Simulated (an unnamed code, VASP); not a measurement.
Ba: VASP beside the unnamed code

```xyz
4
Lattice="4.2217 0.0000 0.0000 -2.1108 3.6561 0.0000 0.0000 0.0000 14.9688" Properties=species:S:1:pos:R:3 pbc="T T T"
Ba    0.0000    2.4374    5.6650
Ba    2.1108    1.2187   13.1494
Ba    2.1108    1.2187    9.3038
Ba    0.0000    2.4374    1.8194
```

Alike in both runs: functional PBEsol; k mesh 9 × 9 × 6; occupations gaussian, width 0.1 eV; no spin polarisation.

The unnamed code relaxed the structure, and its values are those at the end. VASP's run is a single point on that final structure, the one shown.

|  | VASP | unnamed code |
| --- | --- | --- |
| version | VASP 6.6.1 | unnamed code |
| potentials or method | VASP PAW PBE potentials, release 64 (Ba_sv) | scalar-relativistic, plane waves, PAW |
| plane-wave cutoff (eV) | 520 | 420 |
| valence electrons in the cell | 40 | 40 |

```csv
,VASP,unnamed code,unnamed code less VASP
gap on the k mesh at the Fermi level (eV),none,none,-
pressure (GPa),0.1,0.0,-0.10
rms of the force components (eV/Å),0.004,0.000,-0.0043
```

VASP's potentials were made for PBE, not for PBEsol. A gap of «none» marks a metal or a gap that the smearing closes. The functional is the same, so the differences come from potentials, cutoffs and numerics.

Neither program's run includes spin-orbit coupling.
